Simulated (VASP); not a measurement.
The system is Cl.

```
Cl
1.0
     3.14500   -2.25000    0.00000
     3.14500    2.25000    0.00000
     0.00000    0.00000    8.21000
Cl
4
Direct
  0.37000 0.63000 0.40000
  0.13000 0.87000 0.90000
  0.63000 0.37000 0.60000
  0.87000 0.13000 0.10000
```

- Program: VASP 6.6.1
- Task: relaxation of cell and atoms
- Functional: PBE
- Dispersion: D3(BJ)
- Potentials or basis: VASP PAW PBE potentials, release 64 (Cl)
- Cutoff: 600 eV
- k mesh: 7 × 7 × 4
- Occupations: fermi-dirac, width 0.05 eV
- Spin: no spin polarisation

At the start: pressure -0.7 GPa; volume 29.05 Å³/atom.

Task: How do energy, volume and symmetry change on relaxing?

Result: Over 21 steps the energy falls by 10.9 meV/atom and the volume is 27.19 Å³/atom (-6.4 %); space group Cmce (No. 64, to 0.1 Å) before and after.

The path:
| step | energy change (eV) | largest force (eV/Å) | pressure (GPa) | volume (Å³) |
| --- | --- | --- | --- | --- |
| 1 | 0.0000 | 0.1599 | -0.69 | 116.19 |
| 2 | -0.0002 | 0.4663 | 0.55 | 114.08 |
| 3 | -0.0056 | 0.1746 | -0.08 | 115.12 |
| 4 | -0.0113 | 0.1621 | -0.07 | 114.31 |
| 5 | -0.0257 | 0.1276 | 0.00 | 111.91 |
| 6 | -0.0351 | 0.0821 | 0.40 | 107.15 |
| 7 | -0.0359 | 0.0915 | 0.27 | 108.32 |
| 8 | -0.0247 | 0.4156 | -0.94 | 109.57 |
| 9 | -0.0368 | 0.0247 | 0.00 | 108.58 |
| 10 | -0.0380 | 0.0253 | -0.02 | 108.79 |
| 11 | -0.0407 | 0.0299 | -0.07 | 109.38 |
| 12 | -0.0420 | 0.0524 | -0.17 | 110.48 |
| 13 | -0.0388 | 0.2195 | 0.48 | 109.69 |
| 14 | -0.0422 | 0.0152 | -0.05 | 110.32 |
| 15 | -0.0426 | 0.0133 | -0.04 | 110.03 |
| 16 | -0.0432 | 0.0148 | -0.02 | 109.15 |
| 17 | -0.0427 | 0.0410 | 0.03 | 107.40 |
| 18 | -0.0433 | 0.0214 | 0.00 | 108.64 |
| 19 | -0.0427 | 0.0979 | 0.28 | 108.32 |
| 20 | -0.0434 | 0.0030 | 0.04 | 108.59 |
| 21 | -0.0435 | 0.0032 | 0.02 | 108.78 |

Final structure:
```xyz
4
Lattice="3.2718 -2.0559 0.0000 3.2718 2.0559 0.0000 0.0000 0.0000 8.0854" Properties=species:S:1:pos:R:3 pbc="T T T"
Cl    3.2718    0.5102    3.1718
Cl    3.2718    1.5457    7.2145
Cl    3.2718   -0.5102    4.9137
Cl    3.2718   -1.5457    0.8710
```

Cost: the PBE+D3(BJ) cell relaxation behind this (4 atoms in its input) took 10 min on one MPI rank of AMD EPYC 9R45 (Zen 5). Launch command: `mpirun -np 1 vasp_std > vasp.out`. The host was shared with other jobs, which can slow a run.
